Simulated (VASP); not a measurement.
Wanted: the native input for a VASP 6.6.1 run.

| Quantity | Value |
| --- | --- |
| Task | single point |
| Functional | PBE |
| Potentials or basis | VASP PAW PBE potentials, release 64 (Si, N) |
| Cutoff | 520 eV |
| k mesh | 6 × 6 × 6 |
| Occupations | gaussian, width 0.15 eV |
| Spin | no spin polarisation |
| Dipole correction | no |
| Further INCAR settings | ALGO = Normal; EDIFF = 1e-06; NBANDS = 28 |

The structure of Si8N (a cell with a defect) lies in POSCAR:

```
Si8N
1.0
    4.7218258405      2.7261474201      1.8874557466
   -4.7218258405      2.7261474201      1.8874557466
    0.0000000000     -5.4522948402      1.8874557466
Si N
8 1
Direct
    0.0198044603      0.7179030939      0.5216794332
    0.9801955397      0.2820969061      0.4783205668
    0.7140043589      0.7140043589      0.7140043589
    0.2820969061      0.4783205668      0.9801955397
    0.4783205668      0.9801955397      0.2820969061
    0.7179030939      0.5216794332      0.0198044603
    0.2859956411      0.2859956411      0.2859956411
    0.5216794332      0.0198044603      0.7179030939
    0.2179030939      0.0216794332     -0.9801955397
```

These files were run (other wordings do the same):

INCAR

```
SYSTEM = Si8N
ALGO = Normal
EDIFF = 1E-6
ENCUT = 520
GGA = PE
GGA_COMPAT = .False.
ISIF = 2
ISMEAR = 0
LASPH = .True.
LCHARG = .False.
LREAL = .False.
LWAVE = .False.
NBANDS = 28
NELM = 120
PREC = Accurate
SIGMA = 0.15
```

KPOINTS

```
k-points
0
Gamma
  6 6 6
  0 0 0
```

Potentials or basis: VASP PAW PBE potentials, release 64 (Si, N).

The run is started by

```sh
$ cat potpaw_PBE.64/Si/POTCAR potpaw_PBE.64/N/POTCAR > POTCAR
$ mpirun -np 1 vasp_std > vasp.out
```

Results of the run:

- Pressure: 6.9 GPa
- Largest force: 7.151 eV/Å
- Band gap on the k mesh: zero (an odd number of electrons rules out a gap without spin polarisation)

Caveat: an odd number of electrons without spin polarisation forces a metal; a magnetic or distorted state may lie lower.

Run time: 13 min on 1 thread of Oxide Virtual Turin-like Processor, on a shared host, peak memory 0.5 GiB.
